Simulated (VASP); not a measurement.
# Hf7H2O16 (a cell with a defect) in VASP: notebook

Runs on Hf7H2O16 (a cell with a defect). Level: PBE. Tasks: single point.

Everything below comes from runs of VASP 6.6.1. Logs are shortened: lines on timing, memory, paths and dates and some standing lists are left out, and cuts for length are marked.

**1. The cell of the first run**

The cell holds a defect, 25 atoms: a = 7.471 Å, b = 6.784 Å, c = 7.336 Å, α = 63.75°, β = 65.72°, γ = 61.72°.

**2. Single point, PBE**

File INCAR:

```
  PREC = Accurate
  ENCUT = 520
  EDIFF = 1E-6
  ISMEAR = 0
  SIGMA = 0.01
  LREAL = False
  LASPH = True
  NELM = 120
  ALGO = Normal
  ISIF = 2
  LWAVE = False
  LCHARG = False
  GGA = PE
  NBANDS = 102
  NELECT = 170.0
  GGA_COMPAT = False
```

File KPOINTS:

```
Automatic mesh
0
Gamma
  1 1 1
  0.25 0.25 0.25
```

File POSCAR:

```
Hf7H2O16
1.0
   -0.8929106200      5.2124939800      5.2775973300
    4.2687115500      0.0000000000      5.2725637200
    5.1616221700      5.2124939800     -0.0050336100
Hf O H
7 16 2
Direct
    0.4419725535      0.2696075481      0.0150608315
    0.9319019130      0.7738390110      0.5132416699
    0.0144156883      0.7758923021      0.9425695781
    0.5030005889      0.2826135046      0.4556007710
    0.0726064269      0.2133553568      0.4883302755
    0.5485128723      0.7440475221      0.9663639997
    0.9830381814      0.2243660796      0.0563744804
    0.1031834571      0.8554991965      0.6145096009
    0.6403104759      0.3465191507      0.1046687058
    0.0970007588      0.4159108729      0.1359498275
    0.6146263802      0.9304175803      0.6445605799
    0.3444154961      0.6529551897      0.9310372699
    0.8635058668      0.1656315143      0.3875128952
    0.3889609636      0.1084858759      0.3574742451
    0.8905299111      0.5812222496      0.8653555989
    0.2991644805      0.0284097898      0.0531505922
    0.8111042864      0.5164967126      0.5456550399
    0.0522451526      0.1195163589      0.8037754500
    0.5469939066      0.6233406422      0.2899353672
    0.1892793760      0.4737859420      0.4710608746
    0.6988493203      0.9710473625      0.9668330248
    0.4617906775      0.3619086264      0.7065685564
    0.9506286822      0.8806361821      0.1998933481
    0.6693687213      0.5133979253      0.5878927045
    0.4832229223      0.7466219794      0.3561565207
```

Potentials or basis: VASP PAW PBE potentials, release 64 (Hf_pv, O, H).

Launch:

```
$ cat potpaw_PBE.64/Hf_pv/POTCAR potpaw_PBE.64/O/POTCAR potpaw_PBE.64/H/POTCAR > POTCAR
$ mpirun -np 1 vasp_std > vasp.out
```

OUTCAR:

```text
PREC = Accurate
   ENCUT = 520
   EDIFF = 1E-6
   ISMEAR = 0
   LREAL = False
   LASPH = True
   NELM = 120
   ISIF = 2
   GGA = PE
   NELECT = 170.0

 ion  position               nearest neighbor table
   1  0.442  0.270  0.015-  22 2.02  21 2.07   9 2.18  14 2.20  12 2.20  10 2.21  16 2.21   3 3.42
                             6 3.42   5 3.43   7 3.46   4 3.49   6 3.51
   2  0.932  0.774  0.513-  23 2.05  20 2.07   8 2.08  11 2.08  17 2.21  13 2.26  15 2.28   6 3.38
                             4 3.42   7 3.42   3 3.46   5 3.50   5 3.52
   3  0.014  0.776  0.943-  21 2.06   8 2.10  23 2.10  10 2.14  12 2.17  18 2.20  15 2.27   5 3.37
                             7 3.38   1 3.42   2 3.46   6 3.52   7 3.56
   4  0.503  0.283  0.456-  22 2.01  20 2.05  11 2.11  19 2.20  14 2.20   9 2.26  13 2.31   5 3.36
                             2 3.42   1 3.49   7 3.56   6 3.59
   5  0.073  0.213  0.488-  14 2.04  18 2.07   8 2.11  17 2.12  13 2.18  20 2.25  10 2.30   4 3.36
                             3 3.37   1 3.43   7 3.46   2 3.50   2 3.52
   6  0.549  0.744  0.966-  12 2.03  16 2.07  11 2.10  19 2.14  15 2.19   9 2.27  21 2.30   2 3.38
                             1 3.42   7 3.50   1 3.51   3 3.52   4 3.59
   7  0.983  0.224  0.056-  18 2.06  16 2.09  15 2.12  13 2.13  23 2.18   9 2.21  10 2.21   3 3.38
                             2 3.42   5 3.46   1 3.46   6 3.50   4 3.56   3 3.56
   8  0.103  0.855  0.615-   2 2.08   3 2.10   5 2.11
   9  0.640  0.347  0.105-   1 2.18   7 2.21   4 2.26   6 2.27
  10  0.097  0.416  0.136-   3 2.14   7 2.21   1 2.21   5 2.30
  11  0.615  0.930  0.645-   2 2.08   6 2.10   4 2.11
  12  0.344  0.653  0.931-   6 2.03   3 2.17   1 2.20
  13  0.864  0.166  0.388-   7 2.13   5 2.18   2 2.26   4 2.31
  14  0.389  0.108  0.357-   5 2.04   1 2.20   4 2.20
  15  0.891  0.581  0.865-   7 2.12   6 2.19   3 2.27   2 2.28
  16  0.299  0.028  0.053-   6 2.07   7 2.09   1 2.21
  17  0.811  0.516  0.546-  24 0.98   5 2.12   2 2.21
  18  0.052  0.120  0.804-   7 2.06   5 2.07   3 2.20
  19  0.547  0.623  0.290-  25 0.98   6 2.14   4 2.20
  20  0.189  0.474  0.471-   4 2.05   2 2.07   5 2.25
  21  0.699  0.971  0.967-   3 2.06   1 2.07   6 2.30
  22  0.462  0.362  0.707-   4 2.01   1 2.02
  23  0.951  0.881  0.200-   2 2.05   3 2.10   7 2.18
  24  0.669  0.513  0.588-  17 0.98
  25  0.483  0.747  0.356-  19 0.98

  LATTYP: Found a base centered monoclinic cell.
 ALAT       =    10.3232492488
 B/A-ratio  =     1.0098552993
 C/A-ratio  =     0.6571515129
 COS(beta)  =    -0.6284796796

  Lattice vectors:

 A1 = (  -5.1616221700,   5.2124939800,   0.0050336100)
 A2 = (  -5.1616221700,  -5.2124939800,   0.0050336100)
 A3 = (   4.2687115500,   0.0000000000,   5.2725637200)

Analysis of symmetry for initial positions (statically):
=====================================================================
 Subroutine PRICEL returns:
 Original cell was already a primitive cell.

 Routine SETGRP: Setting up the symmetry group for a
 base centered monoclinic supercell.

 Subroutine GETGRP returns: Found  1 space group operations
 (whereof  1 operations were pure point group operations)
 out of a pool of  4 trial point group operations.

The static configuration has the point symmetry C_1 .

Analysis of symmetry for dynamics (positions and initial velocities):
=====================================================================
 Subroutine PRICEL returns:
 Original cell was already a primitive cell.

 Routine SETGRP: Setting up the symmetry group for a
 base centered monoclinic supercell.

 Subroutine GETGRP returns: Found  1 space group operations
 (whereof  1 operations were pure point group operations)
 out of a pool of  4 trial point group operations.

The dynamic configuration has the point symmetry C_1 .

 Subroutine INISYM returns: Found  1 space group operations
 (whereof  1 operations are pure point group operations),
 and found     1 'primitive' translations

----------------------------------------------------------------------------------------

[... 42 lines left out ...]
   IALGO  =     38    algorithm
   IMIX   =      4    mixing-type and parameters
     AMIX     =   0.40;   BMIX     =  1.00
     AMIX_MAG =   1.60;   BMIX_MAG =  1.00
  volume/ion in A,a.u.               =      11.36        76.64
  Fermi-wavevector in a.u.,A,eV,Ry     =   1.379799  2.607441 25.903371  1.903844
  Thomas-Fermi vector in A             =   2.504735
   LORBIT       =      0    0 simple, 1 ext, 2 COOP (PROOUT), +10 PAW based schemes
   GGA     = PE    functional components
   LHFCALC =     F    Hartree Fock is set to
   AEXX    =    0.0000 exact exchange contribution
   IVDW    =     0    specifies the selected vdW correction
   LEPSILON=     F    determine dielectric tensor
   LRPA    =     F    only Hartree local field effects (RPA)
 non-spin polarized calculation
 Gauss-broadening in eV      SIGMA  =   0.01
  energy-cutoff  :      520.00
  volume of cell :      283.94
 maximum number of plane-waves:      7636
 NGX is ok and might be reduce to    56
   NGX = 27   NGY = 25   NGZ = 27

 number of electron     170.0000000 magnetization

 Free energy of the ion-electron system (eV)
  ---------------------------------------------------
  ext. energy  EPLUGINS =         0.00000000
  ---------------------------------------------------
  free energy    TOTEN  =      -226.02629821 eV

  energy without entropy =     -226.02629821  energy(sigma->0) =     -226.02629821

 E-fermi :   2.4677     XC(G=0): -11.0347

 val. band max:        2.4097254478   @ k =   0.2500   0.2500   0.2500
 cond. band min:       6.8769480416   @ k =   0.2500   0.2500   0.2500
 fundamental gap:      4.4672225938
 Fermi energy:         2.4676539101

 k-point     1 :       0.2500    0.2500    0.2500
  band No.  band energies     occupation
      1     -27.3289      2.00000
      2     -27.3108      2.00000
      3     -27.2911      2.00000
      4     -27.2638      2.00000
      5     -27.2191      2.00000
      6     -27.1812      2.00000
[... 89 lines left out ...]
     96       8.2305      0.00000
     97       8.4429      0.00000

 k-point     2 :      -0.0000   -0.2500   -0.0000
  band No.  band energies     occupation
      1     -27.3363      2.00000
      2     -27.3016      2.00000
      3     -27.2900      2.00000
      4     -27.2548      2.00000
      5     -27.2094      2.00000
      6     -27.1874      2.00000
[... 89 lines left out ...]
     96       8.3541      0.00000
     97       8.4474      0.00000
 [bands above 97 left out]

------------------------ aborting loop because EDIFF is reached ----------------------------------------

  FORCE on cell =-STRESS in cart. coord.  units (eV):
  Direction    XX          YY          ZZ          XY          YZ          ZX
  --------------------------------------------------------------------------------------
  -------------------------------------------------------------------------------------
  Total       10.2223917     14.8053832     10.5589790     -0.3825221     -1.3282217     -1.3423144
  in kB       57.6815254     83.5418082     59.5807745     -2.1584437     -7.4947094     -7.5742295
  external PRESSURE =      66.9347027 kB  Pullay stress =       0.0000000 kB

 VOLUME and BASIS-vectors are now :
 -----------------------------------------------------------------------------
  energy-cutoff  :      520.00
  volume of cell :      283.94
      direct lattice vectors                 reciprocal lattice vectors
    -0.892910620  5.212493980  5.277597330    -0.096792351  0.095923372  0.078363895
     4.268711550  0.000000000  5.272563720     0.096977163 -0.095923372  0.111147536
     5.161622170  5.212493980 -0.005033610     0.096792351  0.095923372 -0.078363895

 POSITION                                       TOTAL-FORCE (eV/Angst)
 -----------------------------------------------------------------------------------
      0.83397      2.38228      3.75400        -0.066902      0.029885      0.128399
      5.12035      7.53280      8.99574        -0.089926      0.003187      0.027066
      8.16438      4.98828      4.16228        -0.017799     -0.015978      0.109878
      3.10890      4.99670      4.14244        -0.053384     -0.007404      0.175252
      3.36650      2.92388      1.50566         0.066889      0.082943      0.057417
      7.67436      7.89629      6.81300        -0.029088      0.131758      0.013746
[... 17 lines left out ...]
      4.62834      6.55347      6.23662         0.026808     -0.070923     -0.070189
      4.59398      4.37526      6.48508         0.101045      0.020930      0.057824
 -----------------------------------------------------------------------------------
    total drift:                                0.000856     -0.000383     -0.000908

  FREE ENERGIE OF THE ION-ELECTRON SYSTEM (eV)
  ---------------------------------------------------
  free  energy   TOTEN  =      -226.0262982067 eV

  energy  without entropy=     -226.0262982067  energy(sigma->0) =     -226.02629821
```

Wall time 2 min (1 thread of Intel Xeon 8481C, shared host); peak memory 0.42 GiB.

Results:

- Free energy: -226.0263 eV
- Largest force: 0.256 eV/Å

Forces on the atoms (eV/Å):
```
Hf  -0.067  0.030  0.128
Hf  -0.090  0.003  0.027
Hf  -0.018 -0.016  0.110
Hf  -0.053 -0.007  0.175
Hf   0.067  0.083  0.057
Hf  -0.029  0.132  0.014
Hf  -0.006 -0.001 -0.088
O    0.148 -0.089 -0.079
O   -0.046 -0.030 -0.016
O   -0.105 -0.005  0.055
O    0.001  0.041 -0.040
O    0.101  0.072 -0.045
O   -0.041  0.012  0.066
O    0.110 -0.128 -0.001
O    0.091 -0.025 -0.005
O   -0.001  0.033  0.067
O   -0.067  0.171  0.129
O    0.019 -0.105 -0.057
O   -0.133 -0.153 -0.156
O   -0.026 -0.038 -0.084
O    0.050 -0.082 -0.051
O   -0.028  0.041 -0.188
O   -0.005  0.109 -0.008
H    0.027 -0.071 -0.070
H    0.101  0.021  0.058
```

Caveat: the k points lie up to 0.55 Å⁻¹ apart; the cell carries a net charge on a neutralising background, which shifts energy and pressure; the cell is charged against a uniform background, so pressure and absolute levels hang on convention; spin-orbit coupling is left out, which moves the levels of the heavy elements.

**3. Single point, PBE, collinear spin**

File INCAR:

```
PREC = Accurate
ENCUT = 520
EDIFF = 1E-6
ISMEAR = -1
SIGMA = 0.01
LREAL = False
LASPH = True
NELM = 200
ALGO = Normal
ISIF = 2
LWAVE = False
LCHARG = False
ISPIN = 2
MAGMOM = -0.01 0 0 0 0 0 0 0 0 0 0.01 0.03 0.01 0 0 0.02 0.01 0.03 0.03 0.07 0.3 0.39 0.07 0 0
LORBIT = 11
NUPDOWN = 1.0
LMAXMIX = 4
GGA = PE
NELECT = 169.0
NBANDS = 106
GGA_COMPAT = False
```

File KPOINTS:

```
regular mesh
0
Gamma
  1 1 1
```

File POSCAR:

```
Hf7H2O16
1.0
   -0.8929106187      5.2124939765      5.2775973300
    4.2687115496      0.0000000000      5.2725637241
    5.1616221682      5.2124939765     -0.0050336059
Hf O H
7 16 2
Direct
    0.4355327872      0.2738190833      0.0249282496
    0.9350621631      0.7716123380      0.5124366546
    0.0177316850      0.7759039016      0.9403664464
    0.5118351676      0.2770504601      0.4454969375
    0.0721854950      0.2129512854      0.4887528101
    0.5462054925      0.7469019593      0.9636363753
    0.9837993480      0.2270595262      0.0533450911
    0.1033482564      0.8563929397      0.6134593126
    0.6370498056      0.3499376177      0.1056322097
    0.0979844737      0.4175073050      0.1359715146
    0.6154634302      0.9321804894      0.6438966751
    0.3454237198      0.6525374761      0.9219522720
    0.8650251687      0.1648798173      0.3841057387
    0.3917638523      0.1058457424      0.3561651715
    0.8880270476      0.5849708733      0.8669824104
    0.2983819834      0.0332860983      0.0465937380
    0.8166438154      0.5179243410      0.5422973666
    0.0486727716      0.1209505477      0.8035883633
    0.5462701081      0.6290277289      0.2891719132
    0.1977991092      0.4712538458      0.4747714447
    0.6932846775      0.9799884756      0.9628672748
    0.4916871394      0.3476120805      0.7048017503
    0.9498829910      0.8797154088      0.1968731395
    0.6761837463      0.5096051479      0.5894532805
    0.4835673418      0.7524414906      0.3555569762
```

Potentials or basis: VASP PAW PBE potentials, release 64 (Hf_pv, O, H).

Launch:

```
$ cat potpaw_PBE.64/Hf_pv/POTCAR potpaw_PBE.64/O/POTCAR potpaw_PBE.64/H/POTCAR > POTCAR
$ mpirun -np 1 vasp_gam > vasp.out
```

Run time: 2.7 min. Hardware: 1 thread of Intel Xeon (Emerald Rapids), shared host; peak memory 0.5 GiB.

Results (log left out):

```yaml
Free_energy: -228.0454 eV
Largest_force: 0.481 eV/Å
Net_moment: 1.00 μB per cell
Site_moments: Hf -0.03, -0.01, -0.00 (each value once); O +0.00, -0.00, +0.01, +0.03, +0.02, +0.06, +0.25, +0.34 (each value once); H -0.00 μB
Valence_electrons_inside_the_program's_atomic_spheres: Hf 8.46, 8.43, 8.40, 8.38, 8.41, 8.39, 8.44; O 5.11, 5.10, 5.09, 5.19, 5.15, 5.08, 5.03, 4.99 (each value once); H 0.72
```

Forces in eV/Å, atoms in the order of the input:
```
Hf   0.086  0.067  0.145
Hf   0.068 -0.011  0.143
Hf  -0.303 -0.033  0.101
Hf  -0.183  0.072 -0.024
Hf  -0.292  0.030 -0.147
Hf  -0.321  0.032  0.048
Hf   0.254 -0.028 -0.073
O    0.425 -0.007 -0.226
O   -0.021  0.073 -0.058
O   -0.212  0.116  0.103
O    0.013  0.140  0.134
O    0.147 -0.007 -0.116
O   -0.140 -0.118  0.189
O    0.266 -0.229  0.045
O    0.188 -0.068 -0.044
O    0.111  0.029 -0.141
O    0.045  0.273  0.058
O   -0.020 -0.063  0.158
O   -0.186 -0.168 -0.042
O   -0.087 -0.037  0.196
O    0.061 -0.057  0.225
O   -0.009 -0.078 -0.335
O    0.018  0.158 -0.268
H    0.014 -0.132 -0.110
H    0.078  0.046  0.040
```

Caveat: the k points lie up to 1.11 Å⁻¹ apart, too coarse for converged energies, forces and pressures; the cell carries a net charge on a neutralising background, which shifts energy and pressure; the cell is charged against a uniform background, so pressure and absolute levels hang on convention; spin-orbit coupling is left out, which moves the levels of the heavy elements; the total moment is fixed, so each spin has its own Fermi level and the state may be an excited one.

**4. Single point, PBE**

File INCAR:

```
SYSTEM = Hf7H2O16
PREC     = Accurate       ! precision mode
ENCUT    = 520            ! plane-wave cutoff, eV
EDIFF    = 1E-6           ! SCF threshold, eV
ISMEAR   = -1             ! smearing method
SIGMA    = 0.01           ! smearing width, eV
LREAL    = .FALSE.        ! projectors in reciprocal space
LASPH    = .TRUE.         ! aspherical terms in the spheres
NELM     = 120            ! most SCF steps
ALGO     = Normal         ! electronic algorithm
ISIF     = 2              ! what is computed and relaxed
LWAVE    = .FALSE.        ! write WAVECAR
LCHARG   = .FALSE.        ! write CHGCAR
GGA      = PE             ! functional
NBANDS   = 102            ! bands
GGA_COMPAT= .FALSE.
```

File KPOINTS:

```
regular mesh
0
G
  1 1 1
  0 0 0
```

File POSCAR:

```
Hf7H2O16
1.0
   -0.8929106187      5.2124939765      5.2775973300
    4.2687115496      0.0000000000      5.2725637241
    5.1616221682      5.2124939765     -0.0050336059
Hf O H
7 16 2
Direct
    0.4391272921      0.2736404225      0.0226681346
    0.9355155789      0.7732056481      0.5135784580
    0.0219244766      0.7740940015      0.9360177334
    0.5106826084      0.2774190390      0.4473879504
    0.0710323518      0.2157214664      0.4835467118
    0.5493213633      0.7449233949      0.9638300300
    0.9818897443      0.2317141651      0.0522008241
    0.1055711033      0.8586594721      0.6102063174
    0.6377412919      0.3519239633      0.1058338010
    0.0991914870      0.4182296604      0.1351474777
    0.6153877039      0.9329441410      0.6447712553
    0.3480495337      0.6539690147      0.9183209793
    0.8621950258      0.1662679713      0.3835145569
    0.3920329509      0.1063655439      0.3551026499
    0.8894368679      0.5861991538      0.8641252861
    0.2991312903      0.0354006075      0.0410360638
    0.8125940611      0.5219284230      0.5396698043
    0.0406540036      0.1290873758      0.8020353112
    0.5327052342      0.6363222753      0.2930258677
    0.1931402122      0.4703424497      0.4784017257
    0.6977717973      0.9746994149      0.9681860223
    0.4804149646      0.3490254411      0.7076730664
    0.9642777042      0.8726111419      0.1933881215
    0.6695692041      0.5233552322      0.5805200097
    0.4678765328      0.7592956884      0.3607986272
```

Launch:

```
$ cat potpaw_PBE.64/Hf_pv/POTCAR potpaw_PBE.64/O/POTCAR potpaw_PBE.64/H/POTCAR > POTCAR
$ mpirun -np 1 vasp_gam > vasp.out
```

Wall time 1.8 min (1 thread of Intel Xeon (Emerald Rapids), shared host); peak memory 0.39 GiB.

Results (log left out):

| Item | Value |
| --- | --- |
| Free energy | -230.0229 eV |
| Pressure | -1.3 GPa |
| Largest force | 0.481 eV/Å |

Forces in eV/Å, atoms in the order of the input:
```
Hf   0.181  0.073  0.113
Hf   0.250 -0.046  0.140
Hf  -0.440  0.048  0.075
Hf  -0.329  0.129 -0.128
Hf  -0.421  0.038 -0.085
Hf  -0.361 -0.034  0.043
Hf   0.287  0.003 -0.039
O    0.425 -0.019 -0.214
O   -0.060  0.068 -0.059
O   -0.191  0.166  0.008
O   -0.010  0.196  0.192
O    0.225 -0.073 -0.118
O   -0.092 -0.108  0.207
O    0.371 -0.286  0.107
O    0.201 -0.046  0.018
O    0.098 -0.046 -0.250
O   -0.027  0.182  0.009
O   -0.071 -0.047  0.170
O   -0.262 -0.130 -0.025
O   -0.058 -0.026  0.205
O    0.109 -0.059  0.253
O   -0.096  0.011 -0.238
O    0.104  0.113 -0.348
H    0.043 -0.158 -0.120
H    0.126  0.051  0.085
```

Stress tensor (GPa, compression positive):
```
-0.74 -0.14 -0.20
-0.14 -0.65 -0.62
-0.20 -0.62 -2.43
```

Levels at points of the mesh, in eV from the Fermi level:
| k point | band 82 | band 83 | band 84 | band 85 | band 86 | band 87 |
| --- | --- | --- | --- | --- | --- | --- |
| (0.00, 0.00, 0.00) | -0.19 | -0.12 | -0.02 | 0.02 | 4.89 | 5.08 |

Caveat: the k points lie up to 1.11 Å⁻¹ apart, too coarse for converged energies, forces and pressures; spin-orbit coupling is left out, which moves the levels of the heavy elements.
